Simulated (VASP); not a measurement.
# CaB2 (P6/mmm) in VASP: a series of runs

The runs below take CaB2 through relaxation of cell and atoms, with r2SCAN.

Program: VASP 6.6.1. These are calculated values, not measurements. Logs are shortened: lines on timing, memory, paths and dates and some standing lists are left out, and cuts for length are marked.

## (1) The cell of the first run

The structure is hexagonal, space group P6/mmm (No. 191). The conventional cell has a = 3.665 Å, b = 3.665 Å, c = 4.057 Å, α = 90.00°, β = 90.00°, γ = 120.00°. Within 3.9 Å of Ca (site symmetry 6/mmm) lie 12 B at 2.93 Å and 6 Ca at 3.67 Å. Within 2.8 Å of B (site symmetry -6m2) lie 3 B at 2.12 Å.

## (2) Relaxation of cell and atoms, r2SCAN

The input, POSCAR:

```
CaB2
1.0
    3.6654712104      0.0000000000      0.0000000000
   -1.8327356052      3.1743911851      0.0000000000
    0.0000000000      0.0000000000      4.0569213284
Ca B
1 2
Direct
    0.0000000000      0.0000000000      0.0000000000
    0.3333333333      0.6666666667      0.5000000000
    0.6666666667      0.3333333333      0.5000000000
```

The input, INCAR.step1:

```
PREC = Accurate ; ENCUT = 600
ISMEAR = 0 ; SIGMA = 0.1
LREAL = False ; LASPH = True
NELM = 80 ; GGA = PE
ALGO = Normal ; EDIFF = 1E-4
LWAVE = True ; LCHARG = False
```

The input, INCAR.step2:

```
PREC = Accurate ; ENCUT = 600
EDIFF = 1E-6 ; ISMEAR = 0
SIGMA = 0.1 ; LREAL = False
LASPH = True ; NELM = 80
ALGO = Normal ; ISIF = 3
LWAVE = False ; LCHARG = False
METAGGA = R2SCAN ; LMIXTAU = True
IBRION = 2 ; NSW = 80
EDIFFG = -0.05 ; ISTART = 1
```

The input, KPOINTS:

```
Automatic mesh
0
Gamma
  6 6 6
```

Potentials or basis: VASP PAW PBE potentials, release 64 (Ca_sv, B).

Started as:

```
$ cat potpaw_PBE.64/Ca_sv/POTCAR potpaw_PBE.64/B/POTCAR > POTCAR
$ cp INCAR.step1 INCAR
$ mpirun -np 1 vasp_std > vasp.out
$ cp INCAR.step2 INCAR
$ mpirun -np 1 vasp_std > vasp.out
```

OUTCAR:

```text
PREC = Accurate
   ENCUT = 600
   EDIFF = 1E-6
   ISMEAR = 0
   LREAL = False
   LASPH = True
   NELM = 80
   ISIF = 3
   METAGGA = R2SCAN
   IBRION = 2
   NSW = 80
   EDIFFG = -0.05
   ISTART = 1

 ion  position               nearest neighbor table
   1  0.000  0.000  0.000-
   2  0.333  0.667  0.500-   3 2.12   3 2.12   3 2.12
   3  0.667  0.333  0.500-   2 2.12   2 2.12   2 2.12

  LATTYP: Found a hexagonal cell.
 ALAT       =     3.6654712104
 C/A-ratio  =     1.1067939415

  Lattice vectors:

 A1 = (   3.6654712104,   0.0000000000,   0.0000000000)
 A2 = (  -1.8327356052,   3.1743911851,   0.0000000000)
 A3 = (   0.0000000000,   0.0000000000,   4.0569213284)

Analysis of symmetry for initial positions (statically):
=====================================================================
 Subroutine PRICEL returns:
 Original cell was already a primitive cell.

 Routine SETGRP: Setting up the symmetry group for a
 hexagonal supercell.

 Subroutine GETGRP returns: Found 24 space group operations
 (whereof 24 operations were pure point group operations)
 out of a pool of 24 trial point group operations.

The static configuration has the point symmetry D_6h.

Analysis of symmetry for dynamics (positions and initial velocities):
=====================================================================
 Subroutine PRICEL returns:
 Original cell was already a primitive cell.

 Routine SETGRP: Setting up the symmetry group for a
 hexagonal supercell.

 Subroutine GETGRP returns: Found 24 space group operations
 (whereof 24 operations were pure point group operations)
 out of a pool of 24 trial point group operations.

The dynamic configuration has the point symmetry D_6h.

 Subroutine INISYM returns: Found 24 space group operations
 (whereof 24 operations are pure point group operations),
 and found     1 'primitive' translations

----------------------------------------------------------------------------------------

                                     Primitive cell

  volume of cell :      47.2049

  direct lattice vectors                    reciprocal lattice vectors
     3.665471210  0.000000000  0.000000000     0.272816220  0.157510518  0.000000000
    -1.832735605  3.174391185  0.000000000     0.000000000  0.315021036  0.000000000
     0.000000000  0.000000000  4.056921328     0.000000000  0.000000000  0.246492332

  length of vectors
     3.665471210  3.665471210  4.056921328     0.315021036  0.315021036  0.246492332

  position of ions in fractional coordinates (direct lattice)
     0.000000000  0.000000000  0.000000000
     0.333333333  0.666666667  0.500000000
     0.666666667  0.333333333  0.500000000

  ion indices of the primitive-cell ions
   primitive index   ion index
                 1           1
                 2           2
                 3           3

----------------------------------------------------------------------------------------

 KPOINTS: Automatic mesh

Automatic generation of k-mesh.
 Grid dimensions read from file:
 generate k-points for:    6    6    6

 Generating k-lattice:

  Cartesian coordinates                     Fractional coordinates (reciprocal lattice)
     0.045469370  0.026251753  0.000000000     0.166666667  0.000000000  0.000000000
     0.000000000  0.052503506  0.000000000     0.000000000  0.166666667  0.000000000
     0.000000000  0.000000000  0.041082055     0.000000000  0.000000000  0.166666667

  Length of vectors
     0.052503506  0.052503506  0.041082055

  Shift w.r.t. Gamma in fractional coordinates (k-lattice)
     0.000000000  0.000000000  0.000000000

 Subroutine IBZKPT returns following result:
 ===========================================

 Found     28 irreducible k-points:

 Following reciprocal coordinates:
            Coordinates               Weight
  0.000000  0.000000  0.000000      1.000000
  0.166667  0.000000  0.000000      6.000000
  0.333333  0.000000  0.000000      6.000000
  0.500000  0.000000  0.000000      3.000000
  0.166667  0.166667  0.000000      6.000000
  0.333333  0.166667  0.000000     12.000000
[... 16 lines left out ...]
  0.166667  0.000000  0.500000      6.000000
  0.333333  0.000000  0.500000      6.000000
 [... further k-points ...]
   k-points           NKPTS =     28   k-points in BZ     NKDIM =     28   number of bands    NBANDS=     12
   number of dos      NEDOS =    301   number of ions     NIONS =      3
   total plane-waves  NPLWV =  28800
   dimension x,y,z NGX =    30 NGY =   30 NGZ =   32
   dimension x,y,z NGXF=    60 NGYF=   60 NGZF=   64
   ions per type =               1   2
   NGX,Y,Z   is equivalent  to a cutoff of  13.61, 13.61, 13.11 a.u.
   NGXF,Y,Z  is equivalent  to a cutoff of  27.21, 27.21, 26.23 a.u.
 SYSTEM =  unknown system
   PREC   = accura    normal or accurate (medium, high low for compatibility)
   ISTART =      1    job   : 0-new  1-cont  2-samecut
   ICHARG =      0    charge: 1-file 2-atom 10-const
   ISPIN  =      1    spin polarized calculation?
   LNONCOLLINEAR =      F non collinear calculations
   LSORBIT =      F    spin-orbit coupling
   LASPH  =      T    aspherical Exc in radial PAW
   ENCUT  =  600.0 eV  44.10 Ry    6.64 a.u.   7.32  7.32  8.10*2*pi/ulx,y,z
   NELM   =     80;   NELMIN=  2; NELMDL=  0     # of ELM steps
   EDIFF  = 0.1E-05   stopping-criterion for ELM
   LREAL  =      F    real-space projection
   EDIFFG = -.5E-01   stopping-criterion for IOM
   NSW    =     80    number of steps for IOM
   IBRION =      2    ionic relax: 0-MD 1-quasi-New 2-CG
   NFREE  =      1    steps in history (QN), initial steepest desc. (CG)
   ISIF   =      3    stress and relaxation
   ISYM   =      2    0-nonsym 1-usesym 2-fastsym
   POTIM  = 0.5000    time-step for ionic-motion
   TEBEG  =    0.0;   TEEND  =   0.0 temperature during run
   PSTRESS=    0.0 pullay stress
   NELECT =      16.0000    total number of electrons
   NUPDOWN=      -1.0000    fix difference up-down
   EMIN   =  10.00;   EMAX   =-10.00  energy-range for DOS
   EFERMI =   0.00;   METHOD = LEGACY
   ISMEAR =     0;   SIGMA  =   0.10  broadening in eV -4-tet -1-fermi 0-gaus
   EFERMI_NEDOS =   21; number of points for ismear=-14 and -15
   IALGO  =     38    algorithm
   IMIX   =      4    mixing-type and parameters
     AMIX     =   0.40;   BMIX     =  1.00
     AMIX_MAG =   1.60;   BMIX_MAG =  1.00
  volume/ion in A,a.u.               =      15.73       106.18
  Fermi-wavevector in a.u.,A,eV,Ry     =   1.141439  2.157006 17.726786  1.302882
  Thomas-Fermi vector in A             =   2.278139
   LORBIT       =      0    0 simple, 1 ext, 2 COOP (PROOUT), +10 PAW based schemes
   METAGGA = R2SCAN    functional components
   LHFCALC =     F    Hartree Fock is set to
   AEXX    =    0.0000 exact exchange contribution
   IVDW    =     0    specifies the selected vdW correction
   LEPSILON=     F    determine dielectric tensor
   LRPA    =     F    only Hartree local field effects (RPA)
 conjugate gradient relaxation of ions
 non-spin polarized calculation
 Gauss-broadening in eV      SIGMA  =   0.10
  energy-cutoff  :      600.00
  volume of cell :       47.20
 maximum number of plane-waves:      1588
 NGX is ok and might be reduce to    30
   NGX = 15   NGY = 15   NGZ = 17

--------------------------------------- Ionic step        1  -------------------------------------------

 number of electron      16.0000000 magnetization

 Free energy of the ion-electron system (eV)
  ---------------------------------------------------
  ext. energy  EPLUGINS =         0.00000000
  ---------------------------------------------------
  free energy    TOTEN  =       -21.21055847 eV

  energy without entropy =      -21.20575734  energy(sigma->0) =      -21.20815791

------------------------ aborting loop because EDIFF is reached ----------------------------------------

  FORCE on cell =-STRESS in cart. coord.  units (eV):
  Direction    XX          YY          ZZ          XY          YZ          ZX
  --------------------------------------------------------------------------------------
  -------------------------------------------------------------------------------------
  Total       -7.9578609     -7.9578609     -1.3488503      0.0000000      0.0000000      0.0000000
  in kB     -270.0972001   -270.0972001    -45.7812338      0.0000000      0.0000000      0.0000000
  external PRESSURE =    -195.3252113 kB  Pullay stress =       0.0000000 kB
[... 244 lines left out ...]
  energy  without entropy=      -22.2937933887  energy(sigma->0) =      -22.29801824

--------------------------------------- Ionic step        8  -------------------------------------------

 number of electron      15.9999999 magnetization

 Free energy of the ion-electron system (eV)
  ---------------------------------------------------
  ext. energy  EPLUGINS =         0.00000000
  ---------------------------------------------------
  free energy    TOTEN  =       -22.30279222 eV

  energy without entropy =      -22.29406439  energy(sigma->0) =      -22.29842830

 E-fermi :   4.6939     XC(G=0): -11.4113

 val. band max:        4.6915979671   @ k =   0.3333   0.3333   0.0000
 cond. band min:       4.8226300965   @ k =   0.3333   0.1667   0.5000
 fundamental gap:      0.1310321294
 Fermi energy:         4.6939103305

 k-point     1 :       0.0000    0.0000    0.0000
  band No.  band energies     occupation
      1     -36.8636      2.00000
      2     -16.9621      2.00000
      3     -16.7939      2.00000
      4     -16.7939      2.00000
      5      -6.4234      2.00000
      6       2.7000      2.00000
      7       5.1291      0.00000
      8       5.1291      0.00000
      9       5.3897      0.00000
     10      10.4298      0.00000
     11      10.4298      0.00000
     12      11.3233      0.00000
[... 331 lines left out ...]
 k-point    24 :       0.3333    0.0000    0.5000
  band No.  band energies     occupation
      1     -36.7766      2.00000
      2     -17.3516      2.00000
      3     -16.9432      2.00000
      4     -16.9094      2.00000
      5      -4.2028      2.00000
      6       0.6053      2.00000
      7       2.0913      2.00000
      8       3.3876      2.00000
      9       5.6047      0.00000
     10      10.0558      0.00000
     11      10.0619      0.00000
     12      11.2573      0.00000

 [... further k-points ...]
[... 5 lines left out ...]
  --------------------------------------------------------------------------------------
  -------------------------------------------------------------------------------------
  Total        0.0430880      0.0430880      0.0312603      0.0000000      0.0000000      0.0000000
  in kB        1.8818590      1.8818590      1.3652889      0.0000000      0.0000000      0.0000000
  external PRESSURE =       1.7096690 kB  Pullay stress =       0.0000000 kB
[... 18 lines left out ...]
  FREE ENERGIE OF THE ION-ELECTRON SYSTEM (eV)
  ---------------------------------------------------
  free  energy   TOTEN  =       -22.3027922159 eV

  energy  without entropy=      -22.2940643929  energy(sigma->0) =      -22.29842830

 reached required accuracy - stopping structural energy minimisation
```

It took 6.6 min on 1 thread of Intel Xeon Platinum 8259CL at 2.50GHz (Skylake/Cascade Lake), shared host; peak memory 0.2 GiB.

What came out:

- Free energy: -22.3028 eV
- Relaxed volume: 12.23 Å³/atom
- Relaxed cell: a = 3.223 Å, b = 3.223 Å, c = 4.077 Å, α = 90.00°, β = 90.00°, γ = 120.00°
- Space group after relaxing (to 0.1 Å): P6/mmm (No. 191)
- Energy gained by relaxing: 364.1 meV/atom
- Ionic steps: 8
- Pressure after relaxing: 0.2 GPa
- Band gap on the k mesh: zero (bands 8 and 9 overlap by 1.77 eV)

Step by step:
```csv
step,energy change (eV),largest force (eV/Å),pressure (GPa),volume (Å³)
1,0.0000,0.0000,-19.53,47.20
2,-1.0571,0.0000,6.12,35.12
3,-1.0744,0.0000,2.07,36.15
4,-1.0743,0.0000,1.32,36.35
5,-1.0912,0.0000,-0.38,36.85
6,-1.0917,0.0000,-0.70,36.95
7,-1.0917,0.0000,-0.65,36.94
8,-1.0922,0.0000,0.17,36.68
```

Final structure:
```yaml
crystal:
  lattice:
    - [3.22341, 0.00000, 0.00000]
    - [-1.61171, 2.79156, 0.00000]
    - [0.00000, 0.00000, 4.07678]
  atoms:
    - { symbol: Ca, position: [0.00000, 0.00000, 0.00000] }
    - { symbol: B, position: [0.33333, 0.66667, 0.50000] }
    - { symbol: B, position: [0.66667, 0.33333, 0.50000] }
```

Caveat: the volume moved by over 15 % at a fixed basis, so the end points are rough; the PAW data sets were made with another functional, which shifts forces and pressure a little.

## (3) Relaxation of cell and atoms, r2SCAN

This run uses another cell than the first one, of 12.19 Å³/atom.

The input, POSCAR:

```
CaB2
1.0
    3.2218000781      0.0000000000      0.0000000000
   -1.6109000391      2.7901607136      0.0000000000
    0.0000000000      0.0000000000      4.0667671779
Ca B
1 2
Direct
    0.0000000000      0.0000000000      0.0000000000
    0.3333333333      0.6666666667      0.5000000000
    0.6666666667      0.3333333333      0.5000000000
```

The input, INCAR.step1:

```
SYSTEM = CaB2
PREC = Accurate
ENCUT = 600
ISMEAR = 0
SIGMA = 0.1
LREAL = .False.
LASPH = .True.
NELM = 100
GGA = PE
ALGO = Normal
EDIFF = 1E-4
LWAVE = .True.
LCHARG = .False.
```

The input, INCAR.step2:

```
SYSTEM = CaB2
PREC = Accurate
ENCUT = 600
EDIFF = 1E-7
ISMEAR = 0
SIGMA = 0.1
LREAL = .False.
LASPH = .True.
NELM = 100
ALGO = Normal
ISIF = 3
LWAVE = .False.
LCHARG = .False.
METAGGA = R2SCAN
LMIXTAU = .True.
IBRION = 2
NSW = 80
EDIFFG = -0.01
ISTART = 1
```

The input, KPOINTS:

```
regular mesh
0
Gamma
  15 15 10
  0 0 0
```

Potentials or basis: VASP PAW PBE potentials, release 64 (Ca_sv, B).

Started as:

```
$ cat potpaw_PBE.64/Ca_sv/POTCAR potpaw_PBE.64/B/POTCAR > POTCAR
$ cp INCAR.step1 INCAR
$ mpirun -np 1 vasp_std > vasp.out
$ cp INCAR.step2 INCAR
$ mpirun -np 1 vasp_std > vasp.out
```

Run time: 13 min. Hardware: 1 thread of Intel Xeon Platinum 8259CL at 2.50GHz (Skylake/Cascade Lake), shared host; peak memory 0.25 GiB.

The run converged. Its results:

```
Free energy                           : -22.3112 eV
Relaxed volume                        : 12.24 Å³/atom
Relaxed cell                          : a = 3.221 Å, b = 3.221 Å, c = 4.085 Å, α = 90.00°, β = 90.00°, γ = 120.00°
Space group after relaxing (to 0.1 Å) : P6/mmm (No. 191)
Energy gained by relaxing             : 0.2 meV/atom
Ionic steps                           : 4
Pressure after relaxing               : 0.0 GPa
Band gap on the k mesh                : zero (bands 8 and 9 overlap by 1.70 eV)
```

Step by step:
| step | energy change (eV) | largest force (eV/Å) | pressure (GPa) | volume (Å³) |
| --- | --- | --- | --- | --- |
| 1 | 0.0000 | 0.0000 | 0.51 | 36.56 |
| 2 | -0.0006 | 0.0000 | -0.18 | 36.76 |
| 3 | -0.0006 | 0.0000 | -0.11 | 36.74 |
| 4 | -0.0007 | 0.0000 | 0.02 | 36.71 |

Final structure:
```
Ca B
1.0
     3.22095    0.00000    0.00000
    -1.61048    2.78943    0.00000
     0.00000    0.00000    4.08534
Ca B
1 2
Direct
  0.00000 0.00000 0.00000
  0.33333 0.66667 0.50000
  0.66667 0.33333 0.50000
```

Levels at points of the mesh, in eV from the Fermi level:
| k point | band 4 | band 5 | band 6 | band 7 | band 8 | band 9 | band 10 | band 11 | band 12 |
| --- | --- | --- | --- | --- | --- | --- | --- | --- | --- |
| (0.00, 0.00, 0.00) | -21.51 | -11.21 | -2.09 | 0.36 | 0.36 | 0.65 | 5.69 | 5.69 | 6.60 |
| (0.00, 0.00, 0.50) | -21.50 | -10.21 | -4.91 | 0.92 | 0.92 | 3.68 | 4.36 | 4.36 | 4.53 |

Caveat: the PAW data sets were made with another functional, which shifts forces and pressure a little.

The gap in the log of VASP goes by the Fermi energy; the results here count the filled bands.